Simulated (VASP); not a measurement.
A run of VASP 6.6.1 is set up as follows.

File INCAR:

```
PREC     = Accurate       # precision mode
ENCUT    = 600            # plane-wave cutoff, eV
EDIFF    = 1E-6           # SCF threshold, eV
ISMEAR   = 0              # smearing method
SIGMA    = 0.1            # smearing width, eV
LREAL    = F              # projectors in reciprocal space
LASPH    = T              # aspherical terms in the spheres
NELM     = 200            # most SCF steps
ALGO     = Normal         # electronic algorithm
ISIF     = 2              # what is computed and relaxed
LWAVE    = F              # write WAVECAR
LCHARG   = F              # write CHGCAR
ISPIN    = 2              # spin polarisation
MAGMOM   = 0 0 0 0 0 0 1 1 # initial moments
LORBIT   = 11             # projections on sites
GGA      = PE             # functional
NBANDS   = 43             # bands
GGA_COMPAT= F
```

Contents of KPOINTS:

```
regular mesh
0
Gamma
  6 6 1
```

The input POSCAR:

```
Sr2AlO
1.0
    3.3091987437     -1.9305510429      0.0000000000
    3.3091987437      1.9305510429      0.0000000000
   -0.0783885193      0.0000000000     16.1470808540
Sr Al O
4 2 2
Direct
    0.3345383162      0.3345383162      0.3825943728
    0.6654616838      0.6654616838      0.6174056272
    0.3288029198      0.3288029198      0.7998770280
    0.6711970802      0.6711970802      0.2001229720
    0.6673743759      0.6673743759      0.9515537544
    0.3326256241      0.3326256241      0.0484462456
    0.9998984518      0.9998984518      0.3028204120
    0.0001015482      0.0001015482      0.6971795880
```

Potentials or basis: VASP PAW PBE potentials, release 64 (Sr_sv, Al, O).

Run with:

```console
$ cat potpaw_PBE.64/Sr_sv/POTCAR potpaw_PBE.64/Al/POTCAR potpaw_PBE.64/O/POTCAR > POTCAR
$ mpirun -np 1 vasp_std > vasp.out
```

Estimate the pressure.

0.1 GPa.

What does it give for the largest force?

0.065 eV/Å.

Estimate the net moment.

0.10 μB per cell.

Stress tensor (GPa, compression positive):
```
0.15 0.00 0.04
0.00 0.06 0.00
0.04 0.00 0.09
```

Caveat: the k points lie up to 0.39 Å⁻¹ apart.

The PBE single point behind this (8 atoms in its input) took 25 min on one MPI rank of Intel Xeon 8259CL. The host was shared with other jobs, which can slow a run.
